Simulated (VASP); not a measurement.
Input of a VASP 6.6.1 run:

File INCAR:

```
PREC = Accurate
ENCUT = 520
EDIFF = 1E-6
ISMEAR = 0
SIGMA = 0.02
LREAL = F
LASPH = T
NELM = 120
ALGO = Normal
ISIF = 2
LWAVE = F
LCHARG = F
LDIPOL = T
IDIPOL = 3
DIPOL = 0.5 0.5 0.500
GGA = CA
NBANDS = 16
GGA_COMPAT = F
NELMDL = -8
```

The input KPOINTS:

```
regular mesh
0
Gamma
  12 12 1
```

Contents of POSCAR:

```
GaN
1.0
    3.2210000000      0.0000000000      0.0000000000
   -1.6105000000      2.7894678256      0.0000000000
    0.0000000000      0.0000000000     28.0000000000
Ga N
1 1
Direct
    0.3333333333      0.6666666667      0.5076607143
    0.6666666667      0.3333333333      0.4923392857
```

Potentials or basis: VASP PAW LDA potentials, release 64 (Ga_d, N).

Command:

```sh
$ cat potpaw_LDA.64/Ga_d/POTCAR potpaw_LDA.64/N/POTCAR > POTCAR
$ mpirun -np 1 vasp_std > vasp.out
```

Question: Estimate the band gap on the k mesh.

Answer: 1.88 eV.

Question: Estimate the largest force.

Answer: 2.077 eV/Å.

Forces in eV/Å, atoms in the order of the input:
```
Ga   0.000  0.000 -2.077
N    0.000  0.000  2.077
```

Cost: the LDA single point behind this (2 atoms in its input) took 1.7 min on one MPI rank of Intel Xeon 8481C. The host was shared with other jobs, which can slow a run.
